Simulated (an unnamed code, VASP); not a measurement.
Two plane-wave programs on Rb

File INCAR:

```
PREC = Accurate
ENCUT = 520
EDIFF = 1E-6
ISMEAR = 0
SIGMA = 0.6
LREAL = False
LASPH = True
NELM = 80
ALGO = Normal
ISIF = 2
LWAVE = False
LCHARG = False
GGA = CA
NBANDS = 10
```

Contents of KPOINTS:

```
regular mesh
0
Gamma
  8 8 8
```

The input POSCAR:

```
Rb
1.0
   -2.6859640533      2.6859640533      2.6859640533
    2.6859640533     -2.6859640533      2.6859640533
    2.6859640533      2.6859640533     -2.6859640533
Rb
1
Direct
    0.0000000000      0.0000000000      0.0000000000
```

Input for the unnamed code:

```yaml
crystal:
  lattice:
    - [-2.6859640533, 2.6859640533, 2.6859640533]
    - [2.6859640533, -2.6859640533, 2.6859640533]
    - [2.6859640533, 2.6859640533, -2.6859640533]
  atoms:
    - { symbol: Rb, position: [0.0, 0.0, 0.0] }
hamiltonian:
  xc: lda
  pseudopotentials:
    kind: paw
    paw:
      Rb: "pseudopotentials/Rb.paw"
basis:
  ecutwfc: 420
  fft_grid_basis: typed
kpoints:
  mp_grid: { grid: [8, 8, 8], shift: [0, 0, 0] }
magnetization:
  spin_polarized: false
scf:
  occupations: { method: gaussian, width: 0.6 }
  lower_state_search: "off"
output:
  stress: true
```

Alike in both runs: task single point; functional LDA; k mesh 8 × 8 × 8; occupations gaussian, width 0.6 eV; no spin polarisation.

```csv
,VASP,unnamed code
version,VASP 6.6.1,unnamed code
potentials or method,"VASP PAW LDA potentials, release 64 (Rb_sv), cutoff 520 eV","plane waves (420 eV) with PAW, scalar-relativistic"
valence electrons in the cell,9,9
```

```csv
,VASP,unnamed code,unnamed code less VASP
pressure (GPa),0.0,0.0,0.00
```

LDA's correlation is that of Perdew and Zunger in VASP and of Perdew and Wang (1992) in the unnamed code.

Cost of the runs:

- unnamed code: 0.66 s of wall time on 2 threads of an Arm Neoverse V2, started by `dft run input.yaml --threads 2 --pin off --max-ram 5120MiB --backend cpu --events-out ev --progress --plain --runs-dir out`.

Each time is that of a single run on a shared host, so it is rough. A time includes anything else that the run computed. The unnamed code was a development build.
